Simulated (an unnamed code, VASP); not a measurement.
# Mn3GeO4 in VASP and in the unnamed code

File INCAR:

```
  PREC = Accurate
  ENCUT = 600
  EDIFF = 1E-7
  ISMEAR = 0
  SIGMA = 0.1
  LREAL = False
  LASPH = True
  NELM = 200
  ALGO = Normal
  ISIF = 3
  LWAVE = False
  LCHARG = False
  ISPIN = 2
  MAGMOM = 3.8 3.8 3.8 0 0.28 0.28 0.28 0.28
  LORBIT = 11
  LMAXMIX = 4
  GGA = PE
  IBRION = 2
  NSW = 90
  EDIFFG = -0.04
  GGA_COMPAT = False
  NELMIN = 4
```

The input KPOINTS:

```
regular mesh
0
Gamma
  4 4 4
```

The input POSCAR:

```
Mn3GeO4
1.0
    4.6415112580      0.0000000000      0.0000000000
    0.0000000000      4.6415112580      0.0000000000
    0.0000000000      0.0000000000      4.6415112580
Mn Ge O
3 1 4
Direct
    0.5000000000      0.0000000000      0.0000000000
    0.0000000000      0.5000000000      0.0000000000
    0.0000000000      0.0000000000      0.5000000000
    0.0000000000      0.0000000000      0.0000000000
    0.2350000000      0.2350000000      0.2350000000
    0.2350000000      0.7650000000      0.7650000000
    0.7650000000      0.7650000000      0.2350000000
    0.7650000000      0.2350000000      0.7650000000
```

Input for the unnamed code:

```yaml
crystal:
  lattice:
    - [4.641511258, 0.0, 0.0]
    - [0.0, 4.641511258, 0.0]
    - [0.0, 0.0, 4.641511258]
  atoms:
    - { symbol: Mn, position: [0.5, 0.0, 0.0], spin: 3.8 }
    - { symbol: Mn, position: [0.0, 0.5, 0.0], spin: 3.8 }
    - { symbol: Mn, position: [0.0, 0.0, 0.5], spin: 3.8 }
    - { symbol: Ge, position: [0.0, 0.0, 0.0] }
    - { symbol: O, position: [0.235, 0.235, 0.235], spin: 0.28 }
    - { symbol: O, position: [0.235, 0.765, 0.765], spin: 0.28 }
    - { symbol: O, position: [0.765, 0.765, 0.235], spin: 0.28 }
    - { symbol: O, position: [0.765, 0.235, 0.765], spin: 0.28 }
basis:
  ecutwfc: 420
kpoints:
  mp_grid: { grid: [4, 4, 4] }
hamiltonian:
  xc: pbe
scf:
  occupations: { method: gaussian, width: 0.1 }
  lower_state_search: "off"
output:
  forces: true
  stress: true
  eigenvalues: true
  populations: true
magnetization:
  spin_polarized: true
relax:
  adjacent_minimum: "off"
  f_tol: 0.04
  max_steps: 70
  cell: { stress_tol: 0.4 }
```

Alike in both runs: task relaxation of cell and atoms; functional PBE; k mesh 4 × 4 × 4; occupations gaussian, width 0.1 eV; collinear spin.

|  | VASP | unnamed code |
| --- | --- | --- |
| version | VASP 6.6.1 | unnamed code |
| potentials or method | VASP PAW PBE potentials, release 64 (Mn_pv, Ge_d, O) | scalar-relativistic, plane waves, PAW |
| plane-wave cutoff (eV) | 600 | 420 |
| valence electrons in the cell | 77 | 83 |

|  | VASP | unnamed code | unnamed code less VASP |
| --- | --- | --- | --- |
| gap on the k mesh at the Fermi level, each at its own relaxed structure (eV) | none | none | - |
| net moment per atom (μB) | 1.79 | 1.79 | +0.003 |
| size of the moment on the site where the two differ most (μB) | 4.32 | 4.03 | -0.286 |
| relaxed volume (Å³/atom) | 20.06 | 20.43 | +0.364 |
| relaxed length of the cell vector where the two differ most in proportion (Å) | 5.435 | 5.467 | +0.0327 |

Site moments also hang on the region over which each program counts them. A gap of «none» marks a metal or a gap that the smearing closes. VASP's potentials hold 77 valence electrons a cell and the unnamed code's 83, so a difference there can come from the potentials and not from the codes.

Noted on VASP's run: the volume moved by over 15 %.

Run times:

|  | VASP | unnamed code |
| --- | --- | --- |
| wall time | not given | 273 s |
| run on | 1 core | 1 thread |
| processor | Intel Xeon 8259CL | Arm Neoverse V1 |
| launch command | `mpirun -np 1 vasp_std > vasp.out` | `dft run input.yaml --threads 1 --pin off --max-ram 2560MiB --backend cpu --events-out ev --progress --plain --runs-dir out` |

Each time is that of a single run on a host shared with other jobs, which can slow it. The unnamed code's time covers its whole relaxation, of 14 steps. The unnamed code was a development build. These times show the scale of the cost.
